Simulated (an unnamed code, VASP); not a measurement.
**ZrS2 in VASP and in the unnamed code**

```
Zr S
1.0
     3.67440    0.00000    0.00000
    -1.83720    3.18212    0.00000
     0.00000    0.00000    6.03256
Zr S
1 2
Direct
  0.00000 0.00000 0.00000
  0.33333 0.66667 0.23976
  0.66667 0.33333 0.76024
```

Change from the starting cell: uniaxial_z strain +3.0%.

Alike in both runs: task single point; functional HSE06; k mesh 6 × 6 × 4; no spin polarisation.

```csv
,VASP,unnamed code
version,VASP 6.6.1,unnamed code
potentials or method,"VASP PAW PBE potentials, release 64 (Zr_sv, S)","plane waves, PAW"
plane-wave cutoff (eV),400,420
occupations,"gaussian, width 0.01 eV",fixed
valence electrons in the cell,24,24
```

```csv
,VASP,unnamed code,unnamed code less VASP
gap on the k mesh at the Fermi level (eV),1.84,1.85,+0.004
pressure (GPa),-0.4,-0.3,+0.11
"traceless stress, the component that is largest in VASP (GPa)",0.05,0.01,-0.045
rms of the force components (eV/Å),0.089,0.091,+0.0015
```

Atom by atom the forces differ by 0.002 eV/Å (rms over components). The unnamed code's warnings: stress exchange threshold loose, stress scf threshold loose.

Cost of the runs:

|  | VASP | unnamed code |
| --- | --- | --- |
| wall time | not given | 46 s |
| run on | 1 core | 2 threads |
| processor | Intel Xeon Platinum 8259CL (Skylake/Cascade Lake) | AMD EPYC 7R13 (Zen 3) |
| GPUs | none | 1 NVIDIA H100 GPU |
| launch command | `mpirun -np 1 vasp_std > vasp.out` | not recorded |

Each run was timed once on a shared host, so it is rough. A time includes anything else that the run computed. The unnamed code was a development build. These times show the scale of the cost.
